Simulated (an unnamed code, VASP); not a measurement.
GeSe: VASP beside the unnamed code

File INCAR:

```
PREC = Accurate ; ENCUT = 410
EDIFF = 1E-6 ; ISMEAR = -1
SIGMA = 0.02 ; LREAL = False
LASPH = True ; NELM = 120
ALGO = Normal ; ISIF = 2
LWAVE = False ; LCHARG = True
LDIPOL = True ; IDIPOL = 3
DIPOL = 0.5 0.5 0.332 ; GGA = PE
LELF = True ; LVHAR = True
LVACPOTAV = True ; NBANDS = 28
GGA_COMPAT = False ; NELMDL = -8
```

KPOINTS

```
regular mesh
0
Gamma
  6 8 1
```

File POSCAR:

```
GeSe
1.0
    4.9160757729      0.0000000000      0.0000000000
    0.0000000000      3.7666806708      0.0000000000
    0.0000000000      0.0000000000     28.5898018004
Ge Se
2 2
Direct
    0.1247185667      0.0000000000      0.3781085634
    0.6247185667      0.5000000000      0.2864640745
    0.4752814333      0.5000000000      0.3713333666
   -0.0247185667      0.0000000000      0.2932392713
```

Input for the unnamed code:

```yaml
crystal:
  lattice:
    - [4.9160757729, 0.0, 0.0]
    - [0.0, 3.7666806708, 0.0]
    - [0.0, 0.0, 28.5898018004]
  atoms:
    - { symbol: Ge, position: [0.1247185667, 0.0, 0.3781085634] }
    - { symbol: Se, position: [0.4752814333, 0.5, 0.3713333666] }
    - { symbol: Ge, position: [0.6247185667, 0.5, 0.2864640745] }
    - { symbol: Se, position: [-0.0247185667, 0.0, 0.2932392713] }
  periodic: [true, true, false]
kpoints:
  mp_grid: { grid: [6, 8, 1] }
  band_path:
    path:
      - [0.0, 0.0, 0.0]
      - [0.5, 0.0, 0.0]
      - [0.5, 0.5, 0.0]
      - [0.0, 0.5, 0.0]
      - [0.4, 0.0, 0.0]
      - [0.0, 0.361979, 0.0]
    npoints: 1
hamiltonian:
  xc: pbe
scf:
  occupations: { method: fermi_dirac, width: 0.02 }
  n_extra_bands: 5
output:
  forces: true
  stress: true
  eigenvalues: true
```

Change from the starting cell: uniaxial_x strain +4.0%.

Alike in both runs: task single point; functional PBE; k mesh 6 × 8 × 1; occupations fermi-dirac, width 0.02 eV; no spin polarisation.

|  | VASP | unnamed code |
| --- | --- | --- |
| version | VASP 6.6.1 | unnamed code |
| potentials or method | VASP PAW PBE potentials, release 64 (Ge_d, Se) | plane waves, PAW |
| plane-wave cutoff (eV) | 410 | 420 |
| valence electrons in the cell | 40 | 60 |

|  | VASP | unnamed code | unnamed code less VASP |
| --- | --- | --- | --- |
| gap on the k mesh at the Fermi level (eV) | 1.66 | 1.67 | +0.009 |
| rms of the force components (eV/Å) | 0.154 | 0.143 | -0.0113 |

VASP's potentials hold 40 valence electrons a cell and the unnamed code's 60, so a difference there can come from the potentials and not from the codes.

Time and hardware:

- unnamed code: 13 s of wall time on 2 threads of an AMD EPYC 7R13 (Zen 3), started by `dft run input.yaml --threads 2 --pin off --max-ram 20275MiB --backend cpu --events-out ev --progress --plain --runs-dir out`.

Each run was timed once on a host shared with other jobs, which can slow it. A run may also have computed things that aren't shown. The unnamed code was a development build.
